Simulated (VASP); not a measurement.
A run of VASP 6.6.1 is set up as follows.

Contents of INCAR:

```
PREC = Accurate ; ENCUT = 520
EDIFF = 1E-7 ; ISMEAR = -1
SIGMA = 0.08 ; LREAL = False
LASPH = True ; NELM = 60
ALGO = Normal ; ISIF = 2
LWAVE = False ; LCHARG = False
GGA = PE ; NBANDS = 30
```

File KPOINTS:

```
Automatic mesh
0
Gamma
  10 10 3
```

File POSCAR:

```
Y
1.0
    2.8702305473      0.0000000000      0.0000000000
   -1.4351152737      2.4856925687      0.0000000000
    0.0000000000      0.0000000000      9.1237463633
Y
4
Direct
    0.0000000000      0.0000000000      0.0000000000
    0.0000000000      0.0000000000      0.5000000000
    0.3333333333      0.6666666667      0.2500000000
    0.6666666667      0.3333333333      0.7500000000
```

Potentials or basis: VASP PAW PBE potentials, release 64 (Y_sv).

The run is started by

```sh
$ cat potpaw_PBE.64/Y_sv/POTCAR > POTCAR
$ mpirun -np 1 vasp_std > vasp.out
```

Task: Predict the pressure.

Result: 76.7 GPa.

Task: Predict the band gap on the k mesh.

Result: Zero (bands 22 and 23 overlap by 2.17 eV).

Stress tensor (GPa, compression positive):
```
76.67  0.00  0.00
 0.00 76.67  0.00
 0.00  0.00 76.87
```

Caveat: the cell stands under pressure.

Time and hardware: the PBE single point behind this (4 atoms in its input) took 27 s of wall time on one MPI rank of Intel Xeon 8481C. The host was shared with other jobs, which can slow a run.
